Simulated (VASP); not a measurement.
Set up this calculation in VASP 6.6.1, as the native input.

```
Task                   : single point
Functional             : PBE
Potentials or basis    : VASP PAW PBE potentials, release 64 (Si, O)
Cutoff                 : 600 eV
k mesh                 : 5 × 5 × 4
Occupations            : fermi-dirac, width 0.02 eV
Spin                   : no spin polarisation
Dipole correction      : no
Further INCAR settings : ALGO = Normal; EDIFF = 1e-06; NBANDS = 34
```

The structure of SiO2 lies in POSCAR:

```
SiO2
1.0
    4.9158000000      0.0000000000      0.0000000000
   -2.4579000000      4.2572076799      0.0000000000
    0.0000000000      0.0000000000      5.4091000000
Si O
3 6
Direct
    0.5337779807      0.0000000000      0.3333333333
    0.0000000000      0.5337779807      0.6666666667
    0.4662220193      0.4662220193      0.0000000000
    0.1360610292      0.4096167292      0.8869526613
    0.5903832708      0.7264443000      0.2202859946
    0.2735557000      0.8639389708      0.5536193279
    0.4096167292      0.1360610292      0.1130473387
    0.7264443000      0.5903832708      0.7797140054
    0.8639389708      0.2735557000      0.4463806721
```

These files were run (other wordings do the same):

INCAR

```
SYSTEM = SiO2
PREC     = Accurate       ! precision mode
ENCUT    = 600            ! plane-wave cutoff, eV
EDIFF    = 1E-6           ! SCF threshold, eV
ISMEAR   = -1             ! smearing method
SIGMA    = 0.02           ! smearing width, eV
LREAL    = .False.        ! projectors in reciprocal space
LASPH    = .True.         ! aspherical terms in the spheres
NELM     = 120            ! most SCF steps
ALGO     = Normal         ! electronic algorithm
ISIF     = 2              ! what is computed and relaxed
LWAVE    = .False.        ! write WAVECAR
LCHARG   = .False.        ! write CHGCAR
GGA      = PE             ! functional
NBANDS   = 34             ! bands
GGA_COMPAT= .False.
```

KPOINTS

```
regular mesh
0
Gamma
  5 5 4
  0 0 0
```

Potentials or basis: VASP PAW PBE potentials, release 64 (Si, O).

Command:

```console
$ cat potpaw_PBE.64/Si/POTCAR potpaw_PBE.64/O/POTCAR > POTCAR
$ mpirun -np 1 vasp_std > vasp.out
```

It gave:

```json
{"Pressure": "2.2 GPa", "Largest force": "0.025 eV/Å", "Band gap on the k mesh": "5.86 eV (least direct gap 6.13 eV)"}
```

It took 2.6 min on 1 thread of Intel Xeon 8481C, on a shared host, peak memory 0.27 GiB.
